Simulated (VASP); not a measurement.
# In3Sb2As (I4/mmm) in VASP: relaxation of cell and atoms with PBE

Aim: the relaxation of cell and atoms of In3Sb2As with PBE.

Everything below comes from runs of VASP 6.6.1. Logs are shortened: lines on timing, memory, paths and dates and some standing lists are left out, and cuts for length are marked.

## Step 1: The cell of the first run

The structure is tetragonal, space group I4/mmm (No. 139). The conventional cell has a = 6.557 Å, b = 6.557 Å, c = 9.030 Å, α = 90.00°, β = 90.00°, γ = 90.00°. Within 3.0 Å of In (site symmetry mmm) lie 2 Sb at 2.26 Å. In (site symmetry 4/mmm) has 4 In at 3.28 Å and 8 Sb at 3.98 Å within 4.3 Å. Within 3.0 Å of Sb (site symmetry -4m2) lie 2 In at 2.26 Å. As (site symmetry 4/mmm) has 4 In at 3.28 Å and 8 Sb at 3.98 Å within 4.3 Å.

The cell was generated, and may not be a known phase.

## Step 2: Relaxation of cell and atoms, PBE

The input, INCAR:

```
SYSTEM = In3Sb2As
ALGO = Normal
EDIFF = 1E-6
EDIFFG = -0.08
ENCUT = 600
GGA = PE
IBRION = 2
ISIF = 3
ISMEAR = 0
LASPH = .True.
LCHARG = .False.
LREAL = .False.
LWAVE = .False.
NELM = 60
NSW = 36
PREC = Accurate
SIGMA = 0.2
```

The input, KPOINTS:

```
k-points
0
Gamma
  4 4 4
  0 0 0
```

The input, POSCAR:

```
In3Sb2As
1.0
   -3.2786699800      3.2786699800      4.5150117900
    3.2786699800     -3.2786699800      4.5150117900
    3.2786699800      3.2786699800     -4.5150117900
In Sb As
3 2 1
Direct
    0.5000000000      0.0000000000      0.5000000000
    0.0000000000      0.5000000000      0.5000000000
    0.5000000000      0.5000000000      0.0000000000
    0.7500000000      0.2500000000      0.5000000000
    0.2500000000      0.7500000000      0.5000000000
    0.0000000000      0.0000000000      0.0000000000
```

Potentials or basis: VASP PAW PBE potentials, release 64 (In_d, Sb, As).

On the command line:

```sh
cat potpaw_PBE.64/In_d/POTCAR potpaw_PBE.64/Sb/POTCAR potpaw_PBE.64/As/POTCAR > POTCAR
mpirun -np 1 vasp_std > vasp.out
```

OUTCAR:

```text
SYSTEM = In3Sb2As
   EDIFF = 1E-6
   EDIFFG = -0.08
   ENCUT = 600
   GGA = PE
   IBRION = 2
   ISIF = 3
   ISMEAR = 0
   LASPH = .True.
   LREAL = .False.
   NELM = 60
   NSW = 36
   PREC = Accurate

 ion  position               nearest neighbor table
   1  0.500  0.000  0.500-   4 2.26   5 2.26   3 3.28   6 3.28   3 3.28   6 3.28
   2  0.000  0.500  0.500-   4 2.26   5 2.26   3 3.28   6 3.28   6 3.28   3 3.28
   3  0.500  0.500  0.000-   1 3.28   2 3.28   1 3.28   2 3.28
   4  0.750  0.250  0.500-   1 2.26   2 2.26
   5  0.250  0.750  0.500-   1 2.26   2 2.26
   6  0.000  0.000  0.000-   1 3.28   2 3.28   2 3.28   1 3.28

  LATTYP: Found a body centered tetragonal cell.
 ALAT       =     6.5573399600
 C/A-ratio  =     1.3770863849

  Lattice vectors:

 A1 = (  -3.2786699800,   3.2786699800,   4.5150117900)
 A2 = (   3.2786699800,  -3.2786699800,   4.5150117900)
 A3 = (   3.2786699800,   3.2786699800,  -4.5150117900)

Analysis of symmetry for initial positions (statically):
=====================================================================
 Subroutine PRICEL returns:
 Original cell was already a primitive cell.

 Routine SETGRP: Setting up the symmetry group for a
 body centered tetragonal supercell.

 Subroutine GETGRP returns: Found 16 space group operations
 (whereof 16 operations were pure point group operations)
 out of a pool of 16 trial point group operations.

The static configuration has the point symmetry D_4h.

Analysis of symmetry for dynamics (positions and initial velocities):
=====================================================================
 Subroutine PRICEL returns:
 Original cell was already a primitive cell.

 Routine SETGRP: Setting up the symmetry group for a
 body centered tetragonal supercell.

 Subroutine GETGRP returns: Found 16 space group operations
 (whereof 16 operations were pure point group operations)
 out of a pool of 16 trial point group operations.

The dynamic configuration has the point symmetry D_4h.

 Subroutine INISYM returns: Found 16 space group operations
 (whereof 16 operations are pure point group operations),
 and found     1 'primitive' translations

----------------------------------------------------------------------------------------

                                     Primitive cell

  volume of cell :     194.1397

  direct lattice vectors                    reciprocal lattice vectors
    -3.278669980  3.278669980  4.515011790     0.000000000  0.152500863  0.110741682
     3.278669980 -3.278669980  4.515011790     0.152500863  0.000000000  0.110741682
     3.278669980  3.278669980 -4.515011790     0.152500863  0.152500863  0.000000000

  length of vectors
     6.471837849  6.471837849  6.471837849     0.188468123  0.188468123  0.215668788

  position of ions in fractional coordinates (direct lattice)
     0.500000000  0.000000000  0.500000000
     0.000000000  0.500000000  0.500000000
     0.500000000  0.500000000  0.000000000
     0.750000000  0.250000000  0.500000000
     0.250000000  0.750000000  0.500000000
     0.000000000  0.000000000  0.000000000

  ion indices of the primitive-cell ions
   primitive index   ion index
                 1           1
                 2           2
                 3           3
                 4           4
                 5           5
                 6           6

----------------------------------------------------------------------------------------

 KPOINTS: k-points

Automatic generation of k-mesh.
 Grid dimensions read from file:
 generate k-points for:    4    4    4

 Generating k-lattice:

  Cartesian coordinates                     Fractional coordinates (reciprocal lattice)
     0.000000000  0.038125216  0.027685421     0.250000000  0.000000000 -0.000000000
     0.038125216  0.000000000  0.027685421     0.000000000  0.250000000 -0.000000000
     0.038125216  0.038125216  0.000000000     0.000000000  0.000000000  0.250000000

  Length of vectors
     0.047117031  0.047117031  0.053917197

  Shift w.r.t. Gamma in fractional coordinates (k-lattice)
     0.000000000  0.000000000  0.000000000

 Subroutine IBZKPT returns following result:
 ===========================================

 Found     13 irreducible k-points:

 Following reciprocal coordinates:
            Coordinates               Weight
  0.000000  0.000000  0.000000      1.000000
  0.250000  0.000000 -0.000000      8.000000
  0.500000  0.000000 -0.000000      4.000000
  0.250000  0.250000 -0.000000      8.000000
  0.500000  0.250000 -0.000000     16.000000
 -0.250000  0.250000  0.000000      4.000000
  0.500000  0.500000 -0.000000      2.000000
  0.250000  0.250000  0.250000      2.000000
 -0.250000  0.250000  0.250000      4.000000
  0.500000  0.500000  0.250000      4.000000
 -0.250000  0.500000  0.250000      8.000000
 -0.250000 -0.250000  0.250000      2.000000
  0.500000  0.500000  0.500000      1.000000
   k-points           NKPTS =     13   k-points in BZ     NKDIM =     13   number of bands    NBANDS=     32
   number of dos      NEDOS =    301   number of ions     NIONS =      6
   total plane-waves  NPLWV = 157464
   dimension x,y,z NGX =    54 NGY =   54 NGZ =   54
   dimension x,y,z NGXF=   108 NGYF=  108 NGZF=  108
   ions per type =               3   2   1
   NGX,Y,Z   is equivalent  to a cutoff of  13.87, 13.87, 13.87 a.u.
   NGXF,Y,Z  is equivalent  to a cutoff of  27.74, 27.74, 27.74 a.u.
 SYSTEM =  In3Sb2As
   PREC   = accura    normal or accurate (medium, high low for compatibility)
   ISTART =      0    job   : 0-new  1-cont  2-samecut
   ICHARG =      2    charge: 1-file 2-atom 10-const
   ISPIN  =      1    spin polarized calculation?
   LNONCOLLINEAR =      F non collinear calculations
   LSORBIT =      F    spin-orbit coupling
   LASPH  =      T    aspherical Exc in radial PAW
   ENCUT  =  600.0 eV  44.10 Ry    6.64 a.u.  12.93 12.93 12.93*2*pi/ulx,y,z
   NELM   =     60;   NELMIN=  2; NELMDL= -5     # of ELM steps
   EDIFF  = 0.1E-05   stopping-criterion for ELM
   LREAL  =      F    real-space projection
   EDIFFG = -.8E-01   stopping-criterion for IOM
   NSW    =     36    number of steps for IOM
   IBRION =      2    ionic relax: 0-MD 1-quasi-New 2-CG
   NFREE  =      1    steps in history (QN), initial steepest desc. (CG)
   ISIF   =      3    stress and relaxation
   ISYM   =      2    0-nonsym 1-usesym 2-fastsym
   POTIM  = 0.5000    time-step for ionic-motion
   TEBEG  =    0.0;   TEEND  =   0.0 temperature during run
   PSTRESS=    0.0 pullay stress
   NELECT =      54.0000    total number of electrons
   NUPDOWN=      -1.0000    fix difference up-down
   EMIN   =  10.00;   EMAX   =-10.00  energy-range for DOS
   EFERMI =   0.00;   METHOD = LEGACY
   ISMEAR =     0;   SIGMA  =   0.20  broadening in eV -4-tet -1-fermi 0-gaus
   EFERMI_NEDOS =   21; number of points for ismear=-14 and -15
   IALGO  =     38    algorithm
   IMIX   =      4    mixing-type and parameters
     AMIX     =   0.40;   BMIX     =  1.00
     AMIX_MAG =   1.60;   BMIX_MAG =  1.00
  volume/ion in A,a.u.               =      32.36       218.35
  Fermi-wavevector in a.u.,A,eV,Ry     =   1.068648  2.019452 15.537968  1.142008
  Thomas-Fermi vector in A             =   2.204303
   LORBIT       =      0    0 simple, 1 ext, 2 COOP (PROOUT), +10 PAW based schemes
   GGA     = PE    functional components
   LHFCALC =     F    Hartree Fock is set to
   AEXX    =    0.0000 exact exchange contribution
   IVDW    =     0    specifies the selected vdW correction
   LEPSILON=     F    determine dielectric tensor
   LRPA    =     F    only Hartree local field effects (RPA)
 conjugate gradient relaxation of ions
 non-spin polarized calculation
 Gauss-broadening in eV      SIGMA  =   0.20
  energy-cutoff  :      600.00
  volume of cell :      194.14
 maximum number of plane-waves:      6504
 NGX is ok and might be reduce to    54

--------------------------------------- Ionic step        1  -------------------------------------------

 number of electron      53.9999995 magnetization

 Free energy of the ion-electron system (eV)
  ---------------------------------------------------
  ext. energy  EPLUGINS =         0.00000000
  ---------------------------------------------------
  free energy    TOTEN  =       -10.68347464 eV

  energy without entropy =      -10.55478391  energy(sigma->0) =      -10.61912928

------------------------ aborting loop because EDIFF is reached ----------------------------------------

  FORCE on cell =-STRESS in cart. coord.  units (eV):
  Direction    XX          YY          ZZ          XY          YZ          ZX
  --------------------------------------------------------------------------------------
  -------------------------------------------------------------------------------------
  Total       -2.9970997     -2.9970997     66.5540434      0.0000000     -0.0000000     -0.0000000
  in kB      -24.7341782    -24.7341782    549.2508526      0.0000000     -0.0000000     -0.0000000
  external PRESSURE =     166.5941654 kB  Pullay stress =       0.0000000 kB
[... 101 lines left out ...]
  FREE ENERGIE OF THE ION-ELECTRON SYSTEM (eV)
  ---------------------------------------------------
  free  energy   TOTEN  =       -16.6799219632 eV

  energy  without entropy=      -16.5512539245  energy(sigma->0) =      -16.61558794

 E-fermi :   7.1992     XC(G=0): -10.0183

 val. band max:        7.1321800295   @ k =   0.5000   0.5000   0.5000
 cond. band min:       7.3252138448   @ k =   0.2500   0.0000  -0.0000
 fundamental gap:      0.1930338154
 Fermi energy:         7.1992402376

 k-point     1 :       0.0000    0.0000    0.0000
  band No.  band energies     occupation
      1      -9.2051      2.00000
      2      -8.8128      2.00000
      3      -8.6031      2.00000
      4      -8.3306      2.00000
      5      -8.3306      2.00000
      6      -8.2501      2.00000
[... 444 lines left out ...]
     31       9.0032      0.00000
     32       9.0032      0.00000

 E-fermi :   4.4482     XC(G=0):  -8.8771

 val. band max:        4.4183764952   @ k =   0.2500   0.2500  -0.0000
 cond. band min:       4.4737732994   @ k =   0.5000   0.5000   0.2500
 fundamental gap:      0.0553968042
 Fermi energy:         4.4482050000

 k-point     1 :       0.0000    0.0000    0.0000
  band No.  band energies     occupation
      1     -10.5902      2.00000
      2     -10.4453      2.00000
      3     -10.2931      2.00000
      4     -10.2534      2.00000
      5     -10.2534      2.00000
      6     -10.1573      2.00000
[... 444 lines left out ...]
     31       5.2572      0.00000
     32       6.0636      0.00000

[... ionic steps 4 to 7 ...]

--------------------------------------- Ionic step        8  -------------------------------------------

 number of electron      53.9999995 magnetization

------------------------ aborting loop because EDIFF is reached ----------------------------------------
[... 75 lines left out ...]
--------------------------------------- Ionic step       10  -------------------------------------------

 number of electron      53.9999988 magnetization

 Free energy of the ion-electron system (eV)
  ---------------------------------------------------
  ext. energy  EPLUGINS =         0.00000000
  ---------------------------------------------------
  free energy    TOTEN  =       -17.86652523 eV

  energy without entropy =      -17.77691927  energy(sigma->0) =      -17.82172225

 E-fermi :   5.0449     XC(G=0):  -9.1421

 val. band max:        4.8674065997   @ k =   0.5000   0.2500  -0.0000
 cond. band min:       5.0469965528   @ k =   0.2500   0.2500  -0.0000
 fundamental gap:      0.1795899530
 Fermi energy:         5.0449181420

 k-point     1 :       0.0000    0.0000    0.0000
  band No.  band energies     occupation
      1     -10.3282      2.00000
      2     -10.1155      2.00000
      3      -9.9486      2.00000
      4      -9.8653      2.00000
      5      -9.8653      2.00000
      6      -9.6984      2.00000
[... 477 lines left out ...]
  FREE ENERGIE OF THE ION-ELECTRON SYSTEM (eV)
  ---------------------------------------------------
  free  energy   TOTEN  =       -17.8665252285 eV

  energy  without entropy=      -17.7769192688  energy(sigma->0) =      -17.82172225

 reached required accuracy - stopping structural energy minimisation
```

It took 14 min on 1 thread of Intel Xeon Platinum 8488C (Sapphire Rapids), shared host; peak memory 0.51 GiB.

Results:

```
Free energy                           : -17.8665 eV
Relaxed volume                        : 31.49 Å³/atom
Relaxed cell                          : a = 7.136 Å, b = 7.136 Å, c = 7.136 Å, α = 133.33°, β = 133.33°, γ = 68.14°
Space group after relaxing (to 0.1 Å) : I4/mmm (No. 139)
Energy gained by relaxing             : 1197.2 meV/atom
Ionic steps                           : 10
Pressure after relaxing               : 0.1 GPa
Band gap on the k mesh                : zero (bands 27 and 28 overlap by 1.66 eV)
```

The path:
| step | energy change (eV) | largest force (eV/Å) | pressure (GPa) | volume (Å³) |
| --- | --- | --- | --- | --- |
| 1 | 0.0000 | 0.0000 | 16.66 | 194.14 |
| 2 | -4.7669 | 0.0000 | -5.43 | 283.84 |
| 3 | -5.9964 | 0.0000 | -3.24 | 239.03 |
| 4 | -6.6692 | 0.0000 | -2.61 | 216.49 |
| 5 | -5.7315 | 0.0000 | 13.87 | 154.81 |
| 6 | -7.0213 | 0.0000 | -1.36 | 200.81 |
| 7 | -7.1431 | 0.0000 | 1.53 | 182.90 |
| 8 | -7.1532 | 0.0000 | 0.60 | 187.30 |
| 9 | -7.1538 | 0.0000 | 0.79 | 186.32 |
| 10 | -7.1831 | 0.0000 | 0.14 | 188.91 |

Final structure:
```
In Sb As
1.0
    -2.82670    2.82670    5.91066
     2.82670   -2.82670    5.91066
     2.82670    2.82670   -5.91066
In Sb As
3 2 1
Direct
  0.50000 0.00000 0.50000
  0.00000 0.50000 0.50000
  0.50000 0.50000 0.00000
  0.75000 0.25000 0.50000
  0.25000 0.75000 0.50000
  0.00000 0.00000 0.00000
```

Levels at points of the mesh, in eV from the Fermi level:
| k point | band 23 | band 24 | band 25 | band 26 | band 27 | band 28 | band 29 | band 30 | band 31 | band 32 |
| --- | --- | --- | --- | --- | --- | --- | --- | --- | --- | --- |
| (0.00, 0.00, 0.00) | -3.63 | -1.58 | -1.58 | -0.68 | -0.68 | -0.20 | 0.31 | 1.87 | 1.87 | 2.54 |
| (0.50, 0.00, 0.00) | -1.98 | -1.70 | -1.18 | -0.81 | -0.80 | -0.25 | 0.11 | 0.50 | 2.02 | 2.25 |
| (0.50, 0.50, 0.00) | -2.69 | -1.79 | -0.49 | 0.33 | 1.20 | 1.33 | 1.66 | 2.21 | 2.40 | 2.87 |
| (0.50, 0.50, 0.50) | -2.07 | -1.15 | -1.01 | -1.01 | -1.01 | 0.08 | 0.08 | 1.12 | 1.12 | 1.36 |

Caveat: spin-orbit coupling is left out, which moves the levels of the heavy elements.

The gap in the log of VASP goes by the Fermi energy; the results here count the filled bands.